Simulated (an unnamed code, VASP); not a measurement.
Two plane-wave programs on Mo2Ir

INCAR

```
PREC = Accurate ; ENCUT = 500
EDIFF = 1E-7 ; ISMEAR = 0
SIGMA = 0.1 ; LREAL = F
LASPH = T ; NELM = 120
ALGO = Normal ; ISIF = 3
LWAVE = F ; LCHARG = F
GGA = PE ; IBRION = 2
NSW = 90 ; EDIFFG = -0.04
GGA_COMPAT = F ; NELMIN = 4
```

File KPOINTS:

```
regular mesh
0
Gamma
  6 6 4
```

File POSCAR:

```
Mo2Ir
1.0
    3.5030162202      0.0000000000      0.0000000000
   -1.7515081101      3.0337010366      0.0000000000
    0.0000000000      0.0000000000      3.7823264836
Mo Ir
2 1
Direct
    0.3333333333      0.6666666667      0.5000000000
    0.6666666667      0.3333333333      0.5000000000
    0.0000000000      0.0000000000      0.0000000000
```

Input for the unnamed code:

```yaml
crystal:
  lattice:
    - [3.5030162202, 0.0, 0.0]
    - [-1.7515081101, 3.0337010366, 0.0]
    - [0.0, 0.0, 3.7823264836]
  atoms:
    - { symbol: Mo, position: [0.3333333333, 0.6666666667, 0.5] }
    - { symbol: Mo, position: [0.6666666667, 0.3333333333, 0.5] }
    - { symbol: Ir, position: [0.0, 0.0, 0.0] }
basis:
  ecutwfc: 420
kpoints:
  mp_grid: { grid: [6, 6, 4] }
hamiltonian:
  xc: pbe
scf:
  occupations: { method: gaussian, width: 0.1 }
  lower_state_search: "off"
output:
  forces: true
  stress: true
  eigenvalues: true
relax:
  adjacent_minimum: "off"
  f_tol: 0.04
  max_steps: 70
  cell: { stress_tol: 0.4 }
```

Alike in both runs: task relaxation of cell and atoms; functional PBE; k mesh 6 × 6 × 4; occupations gaussian, width 0.1 eV; no spin polarisation.

|  | VASP | unnamed code |
| --- | --- | --- |
| version | VASP 6.6.1 | unnamed code |
| potentials or method | VASP PAW PBE potentials, release 64 (Mo_sv, Ir) | scalar-relativistic, plane waves, PAW |
| plane-wave cutoff (eV) | 500 | 420 |
| valence electrons in the cell | 37 | 45 |

The unnamed code gave:

```
gap on the k mesh at the Fermi level, each at its own relaxed structure (eV)  : none
relaxed volume (Å³/atom)                                                      : 15.38
relaxed length of the cell vector where the two differ most in proportion (Å) : 2.740
```

**Question.** Which values does VASP return?

**Answer.** gap on the k mesh at the Fermi level, each at its own relaxed structure (eV): none; relaxed volume (Å³/atom): 15.38; relaxed length of the cell vector where the two differ most in proportion (Å): 2.742.

A gap of «none» marks a metal or a gap that the smearing closes. VASP's potentials hold 37 valence electrons a cell and the unnamed code's 45, so a difference there can come from the potentials and not from the codes.

The k mesh is coarse, so the values compare programs but aren't converged. Spin-orbit coupling is off throughout.

How long it took:

- unnamed code: 25 s of wall time on 1 thread of an Arm Neoverse V1, started by `dft run input.yaml --threads 1 --pin off --max-ram 2560MiB --backend cpu --events-out ev --progress --plain --runs-dir out`.

Each run was timed once on a shared host, so it is rough. The unnamed code's time covers its whole relaxation, of 15 steps. The unnamed code was a development build.
